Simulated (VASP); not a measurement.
A run of VASP 6.6.1 is set up as follows.

File POSCAR:

```
ZnS
1.0
    1.9030710000      1.0987390000      9.3519480000
   -1.9030710000      1.0987390000      9.3519480000
    0.0000000000     -2.1974770000      9.3519480000
Zn S
3 3
Direct
    0.9999710000      0.9999710000      0.9999710000
    0.2222690000      0.2222690000      0.2222690000
    0.4446130000      0.4446130000      0.4446130000
    0.0832670000      0.0832670000      0.0832670000
    0.5278420000      0.5278420000      0.5278420000
    0.3053630000      0.3053630000      0.3053630000
```

Contents of INCAR.step1:

```
SYSTEM = ZnS
ALGO = Normal
EDIFF = 1E-4
ENCUT = 520
GGA = PE
ISMEAR = -1
LASPH = .True.
LCHARG = .False.
LDAU = .True.
LDAUJ = 0 0
LDAUL = 2 -1
LDAUTYPE = 2
LDAUU = 7 0
LREAL = .False.
LWAVE = .True.
NBANDS = 36
NELM = 150
PREC = Accurate
SIGMA = 0.01
```

File INCAR.step2:

```
SYSTEM = ZnS
ALGO = Normal
EDIFF = 1E-6
ENCUT = 520
ISIF = 2
ISMEAR = -1
ISTART = 1
LASPH = .True.
LCHARG = .True.
LDAU = .True.
LDAUJ = 0 0
LDAUL = 2 -1
LDAUPRINT = 1
LDAUTYPE = 2
LDAUU = 7 0
LELF = .True.
LMIXTAU = .True.
LREAL = .False.
LVHAR = .True.
LWAVE = .False.
METAGGA = R2SCAN
NBANDS = 36
NELM = 150
PREC = Accurate
SIGMA = 0.01
```

The input KPOINTS:

```
k-points
0
Gamma
  6 6 6
  0 0 0
```

Potentials or basis: VASP PAW PBE potentials, release 64 (Zn, S).

Launch:

```sh
$ cat potpaw_PBE.64/Zn/POTCAR potpaw_PBE.64/S/POTCAR > POTCAR
$ cp INCAR.step1 INCAR
$ mpirun -np 1 vasp_std > vasp.out
$ cp INCAR.step2 INCAR
$ mpirun -np 1 vasp_std > vasp.out
```

Predict the pressure.

-2.8 GPa.

What does it give for the band gap on the k mesh?

3.25 eV.

Forces in eV/Å, atoms in the order of the input:
```
Zn   0.000  0.000 -0.006
Zn   0.000  0.000 -0.020
Zn   0.000  0.000 -0.025
S    0.000  0.000  0.016
S    0.000  0.000  0.014
S    0.000  0.000  0.020
```

Caveat: the PAW data sets were made with another functional, which shifts forces and pressure a little. A k mesh can miss the band edges.
